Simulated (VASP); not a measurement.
# InAs (Fm-3m) in VASP: further runs

Aim: see how the results for InAs move with the level of theory and the settings. Levels: r2SCAN0, r2SCAN. Tasks: single point.

Everything below comes from runs of VASP 6.6.1. Logs are shortened: lines on timing, memory, paths and dates and some standing lists are left out, and cuts for length are marked.

**1. The cell of the first run**

Symmetry: Fm-3m, No. 225, cubic system. The conventional cell has a = 5.755 Å, b = 5.755 Å, c = 5.755 Å, α = 90.00°, β = 90.00°, γ = 90.00°. Within 3.8 Å of In (site symmetry m-3m) lie 6 As at 2.88 Å. Within 3.8 Å of As (site symmetry m-3m) lie 6 In at 2.88 Å.

**2. Single point, r2SCAN0**

Input file POSCAR:

```
InAs
1.0
    0.0000000000      2.8773040000      2.8773040000
    2.8773040000      0.0000000000      2.8773040000
    2.8773040000      2.8773040000      0.0000000000
In As
1 1
Direct
    0.5000000000      0.5000000000      0.5000000000
    0.0000000000      0.0000000000      0.0000000000
```

Input file INCAR.step1:

```
ALGO = Normal
EDIFF = 1E-5
ENCUT = 520
GGA = PE
ISIF = 2
ISMEAR = -1
LASPH = T
LREAL = F
LWAVE = T
NBANDS = 16
NELM = 80
PREC = Accurate
SIGMA = 0.05
```

Input file INCAR.step2:

```
AEXX = 0.25
ALGO = Normal
EDIFF = 1E-6
ENCUT = 520
ISIF = 2
ISMEAR = -1
ISTART = 1
LASPH = T
LCHARG = T
LELF = T
LHFCALC = T
LMIXTAU = T
LREAL = F
LVHAR = T
LWAVE = F
METAGGA = R2SCAN
NBANDS = 16
NELM = 80
PREC = Accurate
PRECFOCK = Normal
SIGMA = 0.05
```

Input file KPOINTS:

```
k-points
0
Gamma
  4 4 4
```

Potentials or basis: VASP PAW PBE potentials, release 64 (In_d, As).

Run with:

```console
$ cat potpaw_PBE.64/In_d/POTCAR potpaw_PBE.64/As/POTCAR > POTCAR
$ cp INCAR.step1 INCAR
$ mpirun -np 1 vasp_std > vasp.out
$ cp INCAR.step2 INCAR
$ mpirun -np 1 vasp_std > vasp.out
```

OUTCAR:

```text
AEXX = 0.25
   EDIFF = 1E-6
   ENCUT = 520
   ISIF = 2
   ISMEAR = -1
   ISTART = 1
   LASPH = T
   LHFCALC = T
   LREAL = F
   METAGGA = R2SCAN
   NELM = 80
   PREC = Accurate
   PRECFOCK = Normal

 ion  position               nearest neighbor table
   1  0.500  0.500  0.500-   2 2.88   2 2.88   2 2.88   2 2.88   2 2.88   2 2.88
   2  0.000  0.000  0.000-   1 2.88   1 2.88   1 2.88   1 2.88   1 2.88   1 2.88

  LATTYP: Found a face centered cubic cell.
 ALAT       =     5.7546080000

  Lattice vectors:

 A1 = (   0.0000000000,   2.8773040000,   2.8773040000)
 A2 = (   2.8773040000,   0.0000000000,   2.8773040000)
 A3 = (   2.8773040000,   2.8773040000,   0.0000000000)

Analysis of symmetry for initial positions (statically):
=====================================================================
 Subroutine PRICEL returns:
 Original cell was already a primitive cell.

 Routine SETGRP: Setting up the symmetry group for a
 face centered cubic supercell.

 Subroutine GETGRP returns: Found 48 space group operations
 (whereof 48 operations were pure point group operations)
 out of a pool of 48 trial point group operations.

The static configuration has the point symmetry O_h .

Analysis of symmetry for dynamics (positions and initial velocities):
=====================================================================
 Subroutine PRICEL returns:
 Original cell was already a primitive cell.

 Routine SETGRP: Setting up the symmetry group for a
 face centered cubic supercell.

 Subroutine GETGRP returns: Found 48 space group operations
 (whereof 48 operations were pure point group operations)
 out of a pool of 48 trial point group operations.

The dynamic configuration has the point symmetry O_h .

 Subroutine INISYM returns: Found 48 space group operations
 (whereof 48 operations are pure point group operations),
 and found     1 'primitive' translations

----------------------------------------------------------------------------------------

                                     Primitive cell

  volume of cell :      47.6417

  direct lattice vectors                    reciprocal lattice vectors
     0.000000000  2.877304000  2.877304000    -0.173773783  0.173773783  0.173773783
     2.877304000  0.000000000  2.877304000     0.173773783 -0.173773783  0.173773783
     2.877304000  2.877304000  0.000000000     0.173773783  0.173773783 -0.173773783

  length of vectors
     4.069122340  4.069122340  4.069122340     0.300985021  0.300985021  0.300985021

  position of ions in fractional coordinates (direct lattice)
     0.500000000  0.500000000  0.500000000
     0.000000000  0.000000000  0.000000000

  ion indices of the primitive-cell ions
   primitive index   ion index
                 1           1
                 2           2

----------------------------------------------------------------------------------------

 KPOINTS: k-points

Automatic generation of k-mesh.
 Grid dimensions read from file:
 generate k-points for:    4    4    4

 Generating k-lattice:

  Cartesian coordinates                     Fractional coordinates (reciprocal lattice)
    -0.043443446  0.043443446  0.043443446     0.250000000  0.000000000  0.000000000
     0.043443446 -0.043443446  0.043443446     0.000000000  0.250000000  0.000000000
     0.043443446  0.043443446 -0.043443446     0.000000000  0.000000000  0.250000000

  Length of vectors
     0.075246255  0.075246255  0.075246255

  Shift w.r.t. Gamma in fractional coordinates (k-lattice)
     0.000000000  0.000000000  0.000000000

 Subroutine IBZKPT returns following result:
 ===========================================

 Found      8 irreducible k-points:

 Following reciprocal coordinates:
            Coordinates               Weight
  0.000000  0.000000  0.000000      1.000000
  0.250000  0.000000  0.000000      8.000000
  0.500000  0.000000  0.000000      4.000000
  0.250000  0.250000  0.000000      6.000000
  0.500000  0.250000  0.000000     24.000000
 -0.250000  0.250000  0.000000     12.000000
  0.500000  0.500000  0.000000      3.000000
 -0.250000  0.500000  0.250000      6.000000
   k-points           NKPTS =      8   k-points in BZ     NKDIM =     64   number of bands    NBANDS=     16
   number of dos      NEDOS =    301   number of ions     NIONS =      2
   total plane-waves  NPLWV =  27000
   dimension x,y,z NGX =    30 NGY =   30 NGZ =   30
   dimension x,y,z NGXF=    60 NGYF=   60 NGZF=   60
   ions per type =               1   1
   NGX,Y,Z   is equivalent  to a cutoff of  12.26, 12.26, 12.26 a.u.
   NGXF,Y,Z  is equivalent  to a cutoff of  24.51, 24.51, 24.51 a.u.
 SYSTEM =  unknown system
   PREC   = accura    normal or accurate (medium, high low for compatibility)
   ISTART =      1    job   : 0-new  1-cont  2-samecut
   ICHARG =      0    charge: 1-file 2-atom 10-const
   ISPIN  =      1    spin polarized calculation?
   LNONCOLLINEAR =      F non collinear calculations
   LSORBIT =      F    spin-orbit coupling
   LASPH  =      T    aspherical Exc in radial PAW
   ENCUT  =  520.0 eV  38.22 Ry    6.18 a.u.   7.57  7.57  7.57*2*pi/ulx,y,z
   NELM   =     80;   NELMIN=  2; NELMDL=  0     # of ELM steps
   EDIFF  = 0.1E-05   stopping-criterion for ELM
   LREAL  =      F    real-space projection
   EDIFFG = 0.1E-04   stopping-criterion for IOM
   NSW    =      0    number of steps for IOM
   IBRION =     -1    ionic relax: 0-MD 1-quasi-New 2-CG
   NFREE  =      0    steps in history (QN), initial steepest desc. (CG)
   ISIF   =      2    stress and relaxation
   ISYM   =      3    0-nonsym 1-usesym 2-fastsym
   POTIM  = 0.5000    time-step for ionic-motion
   TEBEG  =    0.0;   TEEND  =   0.0 temperature during run
   PSTRESS=    0.0 pullay stress
   NELECT =      18.0000    total number of electrons
   NUPDOWN=      -1.0000    fix difference up-down
   EMIN   =  10.00;   EMAX   =-10.00  energy-range for DOS
   EFERMI =   0.00;   METHOD = LEGACY
   ISMEAR =    -1;   SIGMA  =   0.05  broadening in eV -4-tet -1-fermi 0-gaus
   EFERMI_NEDOS =   21; number of points for ismear=-14 and -15
   IALGO  =     38    algorithm
   IMIX   =      1    mixing-type and parameters
     AMIX     =   0.40;   BMIX     =  1.00
     AMIX_MAG =   1.60;   BMIX_MAG =  1.00
  volume/ion in A,a.u.               =      23.82       160.75
  Fermi-wavevector in a.u.,A,eV,Ry     =   1.183505  2.236499 19.057448  1.400683
  Thomas-Fermi vector in A             =   2.319738
   LORBIT       =      0    0 simple, 1 ext, 2 COOP (PROOUT), +10 PAW based schemes
   METAGGA = R2SCAN    functional components
   LHFCALC =     T    Hartree Fock is set to
   PRECFOCK=normal    Normal, Fast or Accurate (Low or Medium for compatibility)
   ENCUT4O =  -1.0   cutoff for four orbital integrals eV
   NKREDX  =     1    reduce k-point grid by
   NKREDY  =     1    reduce k-point grid by
   NKREDZ  =     1    reduce k-point grid by
   AEXX    =    0.2500 exact exchange contribution
   HFSCREEN=    0.0000 screening length (either q_TF or 0.3 A-1)
   HFSCREENC=   0.0000 screening length for correlation (either q_TF or 0.3 A-1)
   ENCUTFOCK=  -1.0 apply spherical cutoff to Coloumb kernel
   IVDW    =     0    specifies the selected vdW correction
   LEPSILON=     F    determine dielectric tensor
   LRPA    =     F    only Hartree local field effects (RPA)
 non-spin polarized calculation
  energy-cutoff  :      520.00
  volume of cell :       47.64
 maximum number of plane-waves:      1299
  NGX = 24; NGY = 24; NGZ = 24

 number of electron      18.0000002 magnetization

 Free energy of the ion-electron system (eV)
  ---------------------------------------------------
  ext. energy  EPLUGINS =         0.00000000
  ---------------------------------------------------
  free energy    TOTEN  =       -32.20536688 eV

  energy without entropy =      -32.20525397  energy(sigma->0) =      -32.20531043

 E-fermi :   5.7455     XC(G=0):  -8.3128

 val. band max:        5.3964097867   @ k =   0.5000   0.0000   0.0000
 cond. band min:       6.0846947341   @ k =   0.5000   0.0000   0.0000
 fundamental gap:      0.6882849474
 Fermi energy:         5.7454756529

 k-point     1 :       0.0000    0.0000    0.0000
  band No.  band energies     occupation
      1     -11.6916      2.00000
      2     -11.6891      2.00000
      3     -11.6583      2.00000
      4     -11.6543      2.00000
      5     -11.6512      2.00000
      6      -8.5146      2.00000
[... 8 lines left out ...]
     15      14.7713      0.00000
     16      14.7777      0.00000

 k-point     2 :       0.2500    0.0000    0.0000
  band No.  band energies     occupation
      1     -11.7167      2.00000
      2     -11.7125      2.00000
      3     -11.6559      2.00000
      4     -11.6348      2.00000
      5     -11.6264      2.00000
      6      -7.7667      2.00000
[... 8 lines left out ...]
     15      15.8004      0.00000
     16      15.8032      0.00000

 k-point     3 :       0.5000    0.0000    0.0000
  band No.  band energies     occupation
      1     -11.7439      2.00000
      2     -11.7394      2.00000
      3     -11.6592      2.00000
      4     -11.6076      2.00000
      5     -11.5991      2.00000
      6      -6.5562      2.00000
[... 8 lines left out ...]
     15      19.1599      0.00000
     16      19.1661      0.00000

 k-point     4 :       0.2500    0.2500    0.0000
  band No.  band energies     occupation
      1     -11.7919      2.00000
      2     -11.6741      2.00000
      3     -11.6713      2.00000
      4     -11.6213      2.00000
      5     -11.6177      2.00000
      6      -7.4538      2.00000
[... 8 lines left out ...]
     15      18.2206      0.00000
     16      18.6344      0.00000

 k-point     5 :       0.5000    0.2500    0.0000
  band No.  band energies     occupation
      1     -11.8397      2.00000
      2     -11.6974      2.00000
      3     -11.6604      2.00000
      4     -11.6090      2.00000
      5     -11.5955      2.00000
      6      -6.1475      2.00000
[... 8 lines left out ...]
     15      19.6571      0.00000
     16      19.7056      0.00000

 k-point     6 :      -0.2500    0.2500    0.0000
  band No.  band energies     occupation
      1     -11.7689      2.00000
      2     -11.7285      2.00000
      3     -11.6406      2.00000
      4     -11.6244      2.00000
      5     -11.6152      2.00000
      6      -6.6592      2.00000
[... 8 lines left out ...]
     15      17.7203      0.00000
     16      18.7890      0.00000

 k-point     7 :       0.5000    0.5000    0.0000
  band No.  band energies     occupation
      1     -11.9383      2.00000
      2     -11.6883      2.00000
      3     -11.6586      2.00000
      4     -11.5820      2.00000
      5     -11.5784      2.00000
      6      -5.5869      2.00000
[... 8 lines left out ...]
     15      20.3157      0.00000
     16      21.8563      0.00000

 k-point     8 :      -0.2500    0.5000    0.2500
  band No.  band energies     occupation
      1     -11.8692      2.00000
      2     -11.7019      2.00000
      3     -11.6398      2.00000
      4     -11.6360      2.00000
      5     -11.5787      2.00000
      6      -5.5664      2.00000
[... 8 lines left out ...]
     15      18.1939      0.00000
     16      21.8666      0.00000

------------------------ aborting loop because EDIFF is reached ----------------------------------------

  FORCE on cell =-STRESS in cart. coord.  units (eV):
  Direction    XX          YY          ZZ          XY          YZ          ZX
  --------------------------------------------------------------------------------------
  -------------------------------------------------------------------------------------
  Total       -1.0712010     -1.0712010     -1.0712010     -0.0000000     -0.0000000      0.0000000
  in kB      -36.0241956    -36.0241956    -36.0241956     -0.0000000     -0.0000000      0.0000000
  external PRESSURE =     -36.0241956 kB  Pullay stress =       0.0000000 kB

 VOLUME and BASIS-vectors are now :
 -----------------------------------------------------------------------------
  energy-cutoff  :      520.00
  volume of cell :       47.64
      direct lattice vectors                 reciprocal lattice vectors
     0.000000000  2.877304000  2.877304000    -0.173773783  0.173773783  0.173773783
     2.877304000  0.000000000  2.877304000     0.173773783 -0.173773783  0.173773783
     2.877304000  2.877304000  0.000000000     0.173773783  0.173773783 -0.173773783

 POSITION                                       TOTAL-FORCE (eV/Angst)
 -----------------------------------------------------------------------------------
      2.87730      2.87730      2.87730        -0.000000      0.000000     -0.000000
      0.00000      0.00000      0.00000         0.000000     -0.000000      0.000000
 -----------------------------------------------------------------------------------
    total drift:                                0.000000      0.000000      0.000000

  FREE ENERGIE OF THE ION-ELECTRON SYSTEM (eV)
  ---------------------------------------------------
  free  energy   TOTEN  =       -32.2053668828 eV

  energy  without entropy=      -32.2052539676  energy(sigma->0) =      -32.20531043
```

Run time: 11 min. Hardware: 1 thread of Intel Xeon Platinum 8488C (Sapphire Rapids), shared host; peak memory 0.18 GiB.

What came out:

- Free energy: -32.2054 eV
- Pressure: -3.6 GPa
- Band gap on the k mesh: zero (bands 9 and 10 overlap by 3.41 eV)

Caveat: the k points lie up to 0.47 Å⁻¹ apart, too coarse for converged energies and pressures of a metal; the PAW data sets were made with another functional, which shifts forces and pressure a little; spin-orbit coupling is left out, which moves the levels of the heavy elements.

(Part 1 of 3 ends here.)

The gap in the log of VASP goes by the Fermi energy; the results here count the filled bands.